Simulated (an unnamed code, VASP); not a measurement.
KBr in VASP and in the unnamed code

File INCAR:

```
SYSTEM = KBr
PREC = Accurate
ENCUT = 520
EDIFF = 1E-7
ISMEAR = -1
SIGMA = 0.02
LREAL = .FALSE.
LASPH = .TRUE.
NELM = 60
ALGO = Normal
ISIF = 2
LWAVE = .FALSE.
LCHARG = .FALSE.
GGA = PE
NBANDS = 15
```

Contents of KPOINTS:

```
Automatic mesh
0
G
  6 6 6
  0 0 0
```

Contents of POSCAR:

```
KBr
1.0
    0.0000000000      3.2492694200      3.2492694200
    3.2492694200      0.0000000000      3.2492694200
    3.2492694200      3.2492694200      0.0000000000
K Br
1 1
Direct
    0.0000000000      0.0000000000      0.0000000000
    0.5000000000      0.5000000000      0.5000000000
```

Input for the unnamed code:

```yaml
crystal:
  lattice:
    - [0.0, 3.24926942, 3.24926942]
    - [3.24926942, 0.0, 3.24926942]
    - [3.24926942, 3.24926942, 0.0]
  atoms:
    - { symbol: K, position: [0.0, 0.0, 0.0] }
    - { symbol: Br, position: [0.5, 0.5, 0.5] }
kpoints:
  mp_grid: { grid: [6, 6, 6] }
  band_path:
    path:
      - [0.0, 0.0, 0.0]
      - [0.5, 0.0, 0.5]
      - [0.625, 0.25, 0.625]
      - [0.375, 0.375, 0.75]
      - [0.5, 0.5, 0.5]
      - [0.5, 0.25, 0.75]
    npoints: 1
hamiltonian:
  xc: pbe
scf:
  occupations: { method: fermi_dirac, width: 0.02 }
  n_extra_bands: 4
output:
  forces: true
  stress: true
  eigenvalues: true
```

Change from the starting cell: hydrostatic strain -1.6%.

Alike in both runs: task single point; functional PBE; k mesh 6 × 6 × 6; occupations fermi-dirac, width 0.02 eV; no spin polarisation.

```csv
,VASP,unnamed code
version,VASP 6.6.1,unnamed code
potentials or method,"VASP PAW PBE potentials, release 64 (K_sv, Br)","plane waves, PAW"
plane-wave cutoff (eV),520,420
valence electrons in the cell,16,16
```

|  | VASP | unnamed code | unnamed code less VASP |
| --- | --- | --- | --- |
| gap on the k mesh at the Fermi level (eV) | 4.56 | 4.56 | +0.002 |
| pressure (GPa) | 1.6 | 1.6 | -0.05 |

Time and hardware:

|  | VASP | unnamed code |
| --- | --- | --- |
| wall time | not given | 0.79 s |
| run on | 1 core | 4 threads |
| processor | AMD EPYC 7R43 (Zen 3) | Arm Neoverse N1 |
| launch command | `mpirun -np 1 vasp_std > vasp.out` | `dft run input.yaml --threads 4 --pin off --max-ram 3686MiB --backend cpu --events-out ev --progress --plain --runs-dir out` |

Each time is that of a single run on a host shared with other jobs, which can slow it. A time includes anything else that the run computed. The unnamed code was a development build.
